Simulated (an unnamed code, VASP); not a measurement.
One calculation of Li2O, two programs

File INCAR:

```
SYSTEM = Li2O
  PREC = Accurate
  ENCUT = 750
  EDIFF = 1E-6
  ISMEAR = 0
  SIGMA = 0.1
  LREAL = .FALSE.
  LASPH = .TRUE.
  NELM = 120
  ALGO = Normal
  ISIF = 2
  LWAVE = .FALSE.
  LCHARG = .TRUE.
  GGA = PE
  LELF = .TRUE.
  LVHAR = .TRUE.
  NBANDS = 13
  GGA_COMPAT = .FALSE.
```

File KPOINTS:

```
Automatic mesh
0
G
  6 6 6
  0 0 0
```

Contents of POSCAR:

```
Li2O
1.0
    1.6303492000      0.9412825500      2.6600562800
   -1.6303492000      0.9412825500      2.6600562800
    0.0000000000     -1.8825650900      2.6600562800
Li O
2 1
Direct
    0.2888239900      0.2888239900      0.2888239900
    0.7111760100      0.7111760100      0.7111760100
    0.0000000000      0.0000000000      0.0000000000
```

Input for the unnamed code:

```yaml
crystal:
  lattice:
    - [1.6303492, 0.94128255, 2.66005628]
    - [-1.6303492, 0.94128255, 2.66005628]
    - [0.0, -1.88256509, 2.66005628]
  atoms:
    - { symbol: Li, position: [0.28882399, 0.28882399, 0.28882399] }
    - { symbol: Li, position: [0.71117601, 0.71117601, 0.71117601] }
    - { symbol: O, position: [0.0, 0.0, 0.0] }
basis:
  ecutwfc: 420
kpoints:
  mp_grid: { grid: [6, 6, 6] }
hamiltonian:
  xc: pbe
scf:
  occupations: { method: gaussian, width: 0.1 }
  lower_state_search: "off"
output:
  forces: true
  stress: true
  eigenvalues: true
```

Alike in both runs: task single point; functional PBE; k mesh 6 × 6 × 6; occupations gaussian, width 0.1 eV; no spin polarisation.

|  | VASP | unnamed code |
| --- | --- | --- |
| version | VASP 6.6.1 | unnamed code |
| potentials or method | VASP PAW PBE potentials, release 64 (Li_sv, O), cutoff 750 eV | scalar-relativistic, plane waves, PAW |
| valence electrons in the cell | 12 | 12 |

The unnamed code gave:

| Property | Result |
| --- | --- |
| gap on the k mesh at the Fermi level (eV) | 4.61 |
| least direct gap on the mesh (eV) | 4.71 |
| pressure (GPa) | 5.2 |
| traceless stress, the component that is largest in VASP (GPa) | -5.20 |
| rms of the force components (eV/Å) | 0.634 |

Q: Which values does VASP return?

A: gap on the k mesh at the Fermi level (eV): 4.59; least direct gap on the mesh (eV): 4.70; pressure (GPa): 5.1; traceless stress, the component that is largest in VASP (GPa): -5.60; rms of the force components (eV/Å): 0.640.

Atom by atom the forces differ by 0.007 eV/Å (rms over components).

Time and hardware:

|  | unnamed code | VASP |
| --- | --- | --- |
| wall time | 1.7 s | not given |
| run on | 1 thread | 1 core |
| processor | Intel Xeon at 2.5 GHz (Skylake/Cascade Lake) | Intel Xeon 8259CL |
| launch command | `dft run input.yaml --threads 1 --pin off --max-ram 2560MiB --backend cpu --events-out ev --progress --plain --runs-dir out` | `mpirun -np 1 vasp_std > vasp.out` |

Each time is that of a single run on a host shared with other jobs, which can slow it. A time includes anything else that the run computed. The unnamed code was a development build. These times show the scale of the cost.
